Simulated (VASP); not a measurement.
**Si2W: single point with PBE**

The system is Si2W.

```
Si W
1.0
     4.42130    0.00000    0.00000
     0.00000    4.42130    0.00000
     0.00000    0.00000    2.68337
Si W
2 1
Direct
  0.00000 0.50000 0.50000
  0.50000 0.00000 0.50000
  0.00000 0.00000 0.00000
```

The cell was built from a structure type or drawn by symmetry, and may not be a known phase.

```json
{
 "Program": "VASP 6.6.1",
 "Task": "single point",
 "Functional": "PBE",
 "Potentials or basis": "VASP PAW PBE potentials, release 64 (Si, W_sv)",
 "Cutoff": "500 eV",
 "k mesh": "12 × 12 × 16",
 "Occupations": "gaussian, width 0.1 eV",
 "Spin": "no spin polarisation",
 "Dipole correction": "no",
 "Further INCAR settings": "ALGO = Normal; EDIFF = 1e-06; NBANDS = 18"
}
```

The pressure is 0.1 GPa and the band gap on the k mesh is zero (bands 11 and 12 overlap by 3.20 eV).

Levels at points of the mesh, in eV from the Fermi level:
```tsv
k point	band 8	band 9	band 10	band 11	band 12	band 13	band 14	band 15
(0.00, 0.00, 0.00)	-3.92	-3.92	-2.10	1.47	1.47	1.71	1.71	2.12
(0.50, 0.00, 0.00)	-4.07	-3.10	-2.54	-1.57	1.00	1.50	3.23	4.04
(0.50, 0.50, 0.00)	-6.38	-3.40	-2.85	1.04	1.04	1.97	3.75	5.69
(0.00, 0.00, 0.50)	-5.71	-5.14	-2.97	-0.02	2.98	2.98	3.41	3.41
(0.50, 0.00, 0.50)	-5.50	-4.31	-1.38	-0.71	0.82	1.07	1.11	2.91
(0.50, 0.50, 0.50)	-4.01	-2.90	-1.97	-1.76	-1.72	-1.14	1.86	1.86
```

It took 95 s on 1 thread of Intel(R) Xeon(R) Platinum 8488C (Sapphire Rapids) (shared host), peak memory 0.31 GiB.

Caveat: spin-orbit coupling is left out, which moves the levels of the heavy elements.
